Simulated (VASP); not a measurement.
# TiO (Cmcm) in VASP: single point with r2SCAN+U

Aim: the single point of TiO with r2SCAN+U.

All numbers are computed with VASP 6.6.1; they aren't measurements. Logs are shortened: lines on timing, memory, paths and dates and some standing lists are left out, and cuts for length are marked.

## 1. The cell of the first run

It takes space group Cmcm (No. 63, orthorhombic). The conventional cell has a = 2.577 Å, b = 4.960 Å, c = 5.571 Å, α = 90.00°, β = 90.00°, γ = 90.00°. Within 2.8 Å of Ti (site symmetry m2m) lie 6 O at 2.07 to 2.16 Å and 6 Ti at 2.58 to 2.79 Å. Within 2.8 Å of O (site symmetry 2/m) lie 6 Ti at 2.07 to 2.16 Å and 8 O at 2.58 to 2.79 Å.

## 2. Single point, r2SCAN+U (strain -0.1000 x Voigt [1, 0, 0, 0, 0, 0])

Contents of POSCAR:

```
TiO
1.0
    2.5770804742      0.0000000000      0.0000000000
   -1.2885402371      2.4797968425      0.0000000000
    0.0000000000      0.0000000000      5.5705398661
Ti O
2 2
Direct
    0.3333333333      0.6666666667      0.2500000000
    0.6666666667      0.3333333333      0.7500000000
    0.0000000000      0.0000000000      0.0000000000
    0.0000000000      0.0000000000      0.5000000000
```

Contents of INCAR.step1:

```
PREC = Accurate
ENCUT = 520
ISMEAR = 0
SIGMA = 0.03
LREAL = False
LASPH = True
NELM = 150
LMAXMIX = 4
LDAU = True
LDAUTYPE = 2
LDAUL = 2 -1
LDAUU = 4 0
LDAUJ = 0 0
NBANDS = 26
GGA = PE
ALGO = Normal
EDIFF = 1E-4
LWAVE = True
LCHARG = False
```

Contents of INCAR.step2:

```
PREC = Accurate
ENCUT = 520
EDIFF = 1E-7
ISMEAR = 0
SIGMA = 0.03
LREAL = False
LASPH = True
NELM = 150
ALGO = Normal
ISIF = 2
LWAVE = False
LCHARG = False
LMAXMIX = 4
LDAU = True
LDAUTYPE = 2
LDAUL = 2 -1
LDAUU = 4 0
LDAUJ = 0 0
LDAUPRINT = 1
METAGGA = R2SCAN
LMIXTAU = True
NBANDS = 26
ISTART = 1
```

Contents of KPOINTS:

```
regular mesh
0
Gamma
  12 12 6
```

Potentials or basis: VASP PAW PBE potentials, release 64 (Ti_sv, O).

On the command line:

```console
$ cat potpaw_PBE.64/Ti_sv/POTCAR potpaw_PBE.64/O/POTCAR > POTCAR
$ cp INCAR.step1 INCAR
$ mpirun -np 1 vasp_std > vasp.out
$ cp INCAR.step2 INCAR
$ mpirun -np 1 vasp_std > vasp.out
```

OUTCAR:

```text
PREC = Accurate
   ENCUT = 520
   EDIFF = 1E-7
   ISMEAR = 0
   LREAL = False
   LASPH = True
   NELM = 150
   ISIF = 2
   METAGGA = R2SCAN
   ISTART = 1

 ion  position               nearest neighbor table
   1  0.333  0.667  0.250-   3 2.07   4 2.07   3 2.07   4 2.07   3 2.16   4 2.16
   2  0.667  0.333  0.750-   3 2.07   4 2.07   3 2.07   4 2.07   3 2.16   4 2.16
   3  0.000  0.000  0.000-   1 2.07   2 2.07   2 2.07   1 2.07   2 2.16   1 2.16
   4  0.000  0.000  0.500-   1 2.07   2 2.07   2 2.07   1 2.07   2 2.16   1 2.16

  LATTYP: Found a base centered orthorhombic cell.
 ALAT       =     2.5770804742
 B/A-ratio  =     1.9245008973
 C/A-ratio  =     2.1615700099

  Lattice vectors:

 A1 = (   1.2885402371,  -2.4797968425,   0.0000000000)
 A2 = (   1.2885402371,   2.4797968425,   0.0000000000)
 A3 = (   0.0000000000,   0.0000000000,   5.5705398661)

Analysis of symmetry for initial positions (statically):
=====================================================================
 Subroutine PRICEL returns:
 Original cell was already a primitive cell.

 Routine SETGRP: Setting up the symmetry group for a
 base centered orthorhombic supercell.

 Subroutine GETGRP returns: Found  8 space group operations
 (whereof  4 operations were pure point group operations)
 out of a pool of  8 trial point group operations.

The static configuration has the point symmetry C_2h.
 The point group associated with its full space group is D_2h.

Analysis of symmetry for dynamics (positions and initial velocities):
=====================================================================
 Subroutine PRICEL returns:
 Original cell was already a primitive cell.

 Routine SETGRP: Setting up the symmetry group for a
 base centered orthorhombic supercell.

 Subroutine GETGRP returns: Found  8 space group operations
 (whereof  4 operations were pure point group operations)
 out of a pool of  8 trial point group operations.

The dynamic configuration has the point symmetry C_2h.
 The point group associated with its full space group is D_2h.

 Subroutine INISYM returns: Found  8 space group operations
 (whereof  4 operations are pure point group operations),
 and found     1 'primitive' translations

----------------------------------------------------------------------------------------

                                     Primitive cell

  volume of cell :      35.5993

  direct lattice vectors                    reciprocal lattice vectors
     2.577080474  0.000000000  0.000000000     0.388036000  0.201629420  0.000000000
    -1.288540237  2.479796842  0.000000000     0.000000000  0.403258841  0.000000000
     0.000000000  0.000000000  5.570539866     0.000000000  0.000000000  0.179515814

  length of vectors
     2.577080474  2.794589115  5.570539866     0.437294364  0.403258841  0.179515814

  position of ions in fractional coordinates (direct lattice)
     0.333333333  0.666666667  0.250000000
     0.666666667  0.333333333  0.750000000
     0.000000000  0.000000000  0.000000000
     0.000000000  0.000000000  0.500000000

  ion indices of the primitive-cell ions
   primitive index   ion index
                 1           1
                 2           2
                 3           3
                 4           4

----------------------------------------------------------------------------------------

 KPOINTS: regular mesh

Automatic generation of k-mesh.
 Grid dimensions read from file:
 generate k-points for:   12   12    6

 Generating k-lattice:

  Cartesian coordinates                     Fractional coordinates (reciprocal lattice)
     0.032336333  0.016802452  0.000000000     0.083333333  0.000000000  0.000000000
[... 51 lines left out ...]
   ISTART =      1    job   : 0-new  1-cont  2-samecut
   ICHARG =      0    charge: 1-file 2-atom 10-const
   ISPIN  =      1    spin polarized calculation?
   LNONCOLLINEAR =      F non collinear calculations
   LSORBIT =      F    spin-orbit coupling
   LASPH  =      T    aspherical Exc in radial PAW
   ENCUT  =  520.0 eV  38.22 Ry    6.18 a.u.   4.79  5.20 10.36*2*pi/ulx,y,z
   NELM   =    150;   NELMIN=  2; NELMDL=  0     # of ELM steps
   EDIFF  = 0.1E-06   stopping-criterion for ELM
   LREAL  =      F    real-space projection
   EDIFFG = 0.1E-05   stopping-criterion for IOM
   NSW    =      0    number of steps for IOM
   IBRION =     -1    ionic relax: 0-MD 1-quasi-New 2-CG
   NFREE  =      0    steps in history (QN), initial steepest desc. (CG)
   ISIF   =      2    stress and relaxation
   ISYM   =      2    0-nonsym 1-usesym 2-fastsym
   POTIM  = 0.5000    time-step for ionic-motion
   TEBEG  =    0.0;   TEEND  =   0.0 temperature during run
   PSTRESS=    0.0 pullay stress
   NELECT =      36.0000    total number of electrons
   NUPDOWN=      -1.0000    fix difference up-down
   EMIN   =  10.00;   EMAX   =-10.00  energy-range for DOS
   EFERMI =   0.00;   METHOD = LEGACY
   ISMEAR =     0;   SIGMA  =   0.03  broadening in eV -4-tet -1-fermi 0-gaus
   EFERMI_NEDOS =   21; number of points for ismear=-14 and -15
   IALGO  =     38    algorithm
   IMIX   =      4    mixing-type and parameters
     AMIX     =   0.40;   BMIX     =  1.00
     AMIX_MAG =   1.60;   BMIX_MAG =  1.00
  volume/ion in A,a.u.               =       8.90        60.06
  Fermi-wavevector in a.u.,A,eV,Ry     =   1.643218  3.105232 36.737985  2.700166
  Thomas-Fermi vector in A             =   2.733389
   LORBIT       =      0    0 simple, 1 ext, 2 COOP (PROOUT), +10 PAW based schemes
 LDA+U is selected, type is set to LDAUTYPE =  2
   angular momentum for each species LDAUL =     2   -1
   U (eV)           for each species LDAUU =   4.0  0.0
   J (eV)           for each species LDAUJ =   0.0  0.0
   METAGGA = R2SCAN    functional components
   LHFCALC =     F    Hartree Fock is set to
   AEXX    =    0.0000 exact exchange contribution
   IVDW    =     0    specifies the selected vdW correction
   LEPSILON=     F    determine dielectric tensor
   LRPA    =     F    only Hartree local field effects (RPA)
 non-spin polarized calculation
 Gauss-broadening in eV      SIGMA  =   0.03
  energy-cutoff  :      520.00
  volume of cell :       35.60
 maximum number of plane-waves:       976
   NGX =  9   NGY = 11   NGZ = 21

atom =   1  type =  1  l = 2

 onsite density matrix

spin component  1

  0.2542  0.0000 -0.0000  0.0000  0.0000
  0.0000  0.0903  0.0000 -0.0000  0.0000
 -0.0000  0.0000  0.3119 -0.0000 -0.0406
  0.0000 -0.0000 -0.0000  0.1013 -0.0000
  0.0000  0.0000 -0.0406 -0.0000  0.2571

spin component  2

  0.2542  0.0000 -0.0000  0.0000  0.0000
  0.0000  0.0903  0.0000 -0.0000  0.0000
 -0.0000  0.0000  0.3119 -0.0000 -0.0406
  0.0000 -0.0000 -0.0000  0.1013 -0.0000
  0.0000  0.0000 -0.0406 -0.0000  0.2571

 occupancies and eigenvectors

  o =  0.0903  v =  0.0000 -1.0000 -0.0000  0.0000 -0.0000  0.0000  0.0000  0.0000  0.0000  0.0000      0.0000  0.0000  0.0000  0.0000  0.0000  0.0000  0.0000  0.0000  0.0000  0.0000
  o =  0.0903  v =  0.0000  0.0000  0.0000  0.0000  0.0000  0.0000 -1.0000 -0.0000  0.0000 -0.0000      0.0000  0.0000  0.0000  0.0000  0.0000  0.0000  0.0000  0.0000  0.0000  0.0000
  o =  0.1013  v =  0.0000  0.0000 -0.0000  1.0000 -0.0000  0.0000  0.0000  0.0000  0.0000  0.0000      0.0000  0.0000  0.0000  0.0000  0.0000  0.0000  0.0000  0.0000  0.0000  0.0000
  o =  0.1013  v =  0.0000  0.0000  0.0000  0.0000  0.0000  0.0000  0.0000 -0.0000  1.0000 -0.0000      0.0000  0.0000  0.0000  0.0000  0.0000  0.0000  0.0000  0.0000  0.0000  0.0000
  o =  0.2355  v =  0.0000 -0.0000  0.4691 -0.0000  0.8831  0.0000  0.0000  0.0000  0.0000  0.0000      0.0000  0.0000  0.0000  0.0000  0.0000  0.0000  0.0000  0.0000  0.0000  0.0000
  o =  0.2355  v =  0.0000  0.0000  0.0000  0.0000  0.0000  0.0000 -0.0000  0.4691 -0.0000  0.8831      0.0000  0.0000  0.0000  0.0000  0.0000  0.0000  0.0000  0.0000  0.0000  0.0000
  o =  0.2542  v =  0.0000  0.0000  0.0000  0.0000  0.0000  1.0000  0.0000  0.0000  0.0000  0.0000      0.0000  0.0000  0.0000  0.0000  0.0000  0.0000  0.0000  0.0000  0.0000  0.0000
  o =  0.2542  v =  1.0000  0.0000  0.0000  0.0000  0.0000  0.0000  0.0000  0.0000  0.0000  0.0000      0.0000  0.0000  0.0000  0.0000  0.0000  0.0000  0.0000  0.0000  0.0000  0.0000
  o =  0.3335  v =  0.0000  0.0000 -0.8831  0.0000  0.4691  0.0000  0.0000  0.0000  0.0000  0.0000      0.0000  0.0000  0.0000  0.0000  0.0000  0.0000  0.0000  0.0000  0.0000  0.0000
  o =  0.3335  v =  0.0000  0.0000  0.0000  0.0000  0.0000  0.0000  0.0000 -0.8831  0.0000  0.4691      0.0000  0.0000  0.0000  0.0000  0.0000  0.0000  0.0000  0.0000  0.0000  0.0000

atom =   2  type =  1  l = 2

 onsite density matrix

spin component  1

  0.2542  0.0000 -0.0000  0.0000  0.0000
  0.0000  0.0903 -0.0000 -0.0000  0.0000
 -0.0000 -0.0000  0.3119 -0.0000 -0.0406
  0.0000 -0.0000 -0.0000  0.1013 -0.0000
  0.0000  0.0000 -0.0406 -0.0000  0.2571

spin component  2

  0.2542  0.0000 -0.0000  0.0000  0.0000
  0.0000  0.0903 -0.0000 -0.0000  0.0000
 -0.0000 -0.0000  0.3119 -0.0000 -0.0406
  0.0000 -0.0000 -0.0000  0.1013 -0.0000
  0.0000  0.0000 -0.0406 -0.0000  0.2571

 occupancies and eigenvectors

  o =  0.0903  v =  0.0000 -1.0000  0.0000  0.0000  0.0000  0.0000  0.0000  0.0000  0.0000  0.0000      0.0000  0.0000  0.0000  0.0000  0.0000  0.0000  0.0000  0.0000  0.0000  0.0000
  o =  0.0903  v =  0.0000  0.0000  0.0000  0.0000  0.0000  0.0000 -1.0000  0.0000  0.0000  0.0000      0.0000  0.0000  0.0000  0.0000  0.0000  0.0000  0.0000  0.0000  0.0000  0.0000
  o =  0.1013  v =  0.0000  0.0000 -0.0000  1.0000 -0.0000  0.0000  0.0000  0.0000  0.0000  0.0000      0.0000  0.0000  0.0000  0.0000  0.0000  0.0000  0.0000  0.0000  0.0000  0.0000
  o =  0.1013  v =  0.0000  0.0000  0.0000  0.0000  0.0000  0.0000  0.0000 -0.0000  1.0000 -0.0000      0.0000  0.0000  0.0000  0.0000  0.0000  0.0000  0.0000  0.0000  0.0000  0.0000
  o =  0.2355  v =  0.0000  0.0000  0.4691 -0.0000  0.8831  0.0000  0.0000  0.0000  0.0000  0.0000      0.0000  0.0000  0.0000  0.0000  0.0000  0.0000  0.0000  0.0000  0.0000  0.0000
  o =  0.2355  v =  0.0000  0.0000  0.0000  0.0000  0.0000  0.0000  0.0000  0.4691 -0.0000  0.8831      0.0000  0.0000  0.0000  0.0000  0.0000  0.0000  0.0000  0.0000  0.0000  0.0000
  o =  0.2542  v =  0.0000  0.0000  0.0000  0.0000  0.0000  1.0000  0.0000  0.0000  0.0000  0.0000      0.0000  0.0000  0.0000  0.0000  0.0000  0.0000  0.0000  0.0000  0.0000  0.0000
  o =  0.2542  v =  1.0000  0.0000  0.0000  0.0000  0.0000  0.0000  0.0000  0.0000  0.0000  0.0000      0.0000  0.0000  0.0000  0.0000  0.0000  0.0000  0.0000  0.0000  0.0000  0.0000
  o =  0.3335  v =  0.0000 -0.0000 -0.8831  0.0000  0.4691  0.0000  0.0000  0.0000  0.0000  0.0000      0.0000  0.0000  0.0000  0.0000  0.0000  0.0000  0.0000  0.0000  0.0000  0.0000
  o =  0.3335  v =  0.0000  0.0000  0.0000  0.0000  0.0000  0.0000 -0.0000 -0.8831  0.0000  0.4691      0.0000  0.0000  0.0000  0.0000  0.0000  0.0000  0.0000  0.0000  0.0000  0.0000

 number of electron      35.9999980 magnetization

 Free energy of the ion-electron system (eV)
  ---------------------------------------------------
  ext. energy  EPLUGINS =         0.00000000
  ---------------------------------------------------
  free energy    TOTEN  =       -41.81753012 eV

  energy without entropy =      -41.81729288  energy(sigma->0) =      -41.81741150

 E-fermi :  13.0054     XC(G=0): -14.2065

 val. band max:       12.9888300665   @ k =   0.5000   0.0833   0.0000
 cond. band min:      13.0187515152   @ k =   0.5000  -0.0000   0.0000
 fundamental gap:      0.0299214487
 Fermi energy:        13.0054448744

 k-point     1 :       0.0000    0.0000    0.0000
  band No.  band energies     occupation
      1     -47.8102      2.00000
      2     -47.7575      2.00000
      3     -23.5770      2.00000
      4     -22.9591      2.00000
      5     -22.6044      2.00000
      6     -22.5890      2.00000
[... 685 lines left out ...]
     25      17.5681      0.00000
     26      18.1937      0.00000

 [... further k-points ...]
[... 5 lines left out ...]
  --------------------------------------------------------------------------------------
  -------------------------------------------------------------------------------------
  Total       16.0641229      4.6915741      6.1281987      0.0000000     -0.0000000      0.0000000
  in kB      722.9799103    211.1483992    275.8049488      0.0000000     -0.0000000      0.0000000
  external PRESSURE =     403.3110861 kB  Pullay stress =       0.0000000 kB

 VOLUME and BASIS-vectors are now :
 -----------------------------------------------------------------------------
  energy-cutoff  :      520.00
  volume of cell :       35.60
      direct lattice vectors                 reciprocal lattice vectors
     2.577080474  0.000000000  0.000000000     0.388036000  0.201629420  0.000000000
    -1.288540237  2.479796842  0.000000000     0.000000000  0.403258841  0.000000000
     0.000000000  0.000000000  5.570539866     0.000000000  0.000000000  0.179515814

 POSITION                                       TOTAL-FORCE (eV/Angst)
 -----------------------------------------------------------------------------------
     -0.00000      1.65320      1.39263         0.000000     -0.328881     -0.000000
      1.28854      0.82660      4.17790         0.000000      0.328881      0.000000
      0.00000      0.00000      0.00000         0.000000      0.000000      0.000000
      0.00000      0.00000      2.78527        -0.000000      0.000000      0.000000
 -----------------------------------------------------------------------------------
    total drift:                                0.000000     -0.000000      0.000000

  FREE ENERGIE OF THE ION-ELECTRON SYSTEM (eV)
  ---------------------------------------------------
  free  energy   TOTEN  =       -41.8175301217 eV

  energy  without entropy=      -41.8172928757  energy(sigma->0) =      -41.81741150
```

Run time: 6.5 min. Hardware: 1 thread of Intel Xeon 6975P-C (Granite Rapids), shared host; peak memory 0.25 GiB.

What came out:

```yaml
Free_energy: -41.8175 eV
Pressure: 40.3 GPa
Largest_force: 0.329 eV/Å
Band_gap_on_the_k_mesh: zero (bands 18 and 19 overlap by 0.45 eV)
```

Forces on the atoms (eV/Å):
```
Ti   0.000 -0.329  0.000
Ti   0.000  0.329  0.000
O    0.000  0.000  0.000
O    0.000  0.000  0.000
```

Stress tensor (GPa, compression positive):
```
72.30  0.00  0.00
 0.00 21.11  0.00
 0.00  0.00 27.58
```

Eigenvalues of the final occupation matrices:
```
    site  spin  trace               eigenvalues
site 1 d     1   1.01  0.09 0.10 0.24 0.25 0.33
site 1 d     2   1.01  0.09 0.10 0.24 0.25 0.33
site 2 d     1   1.01  0.09 0.10 0.24 0.25 0.33
site 2 d     2   1.01  0.09 0.10 0.24 0.25 0.33
```

Caveat: the cell differs from its parent crystal (strain -0.1000 x Voigt [1, 0, 0, 0, 0, 0]); the stress differs along the axes, from 21 to 72 GPa; the PAW data sets were made with another functional, which shifts forces and pressure a little; U without spin polarisation on a metal has little footing.

The gap in the log of VASP goes by the Fermi energy; the results here count the filled bands.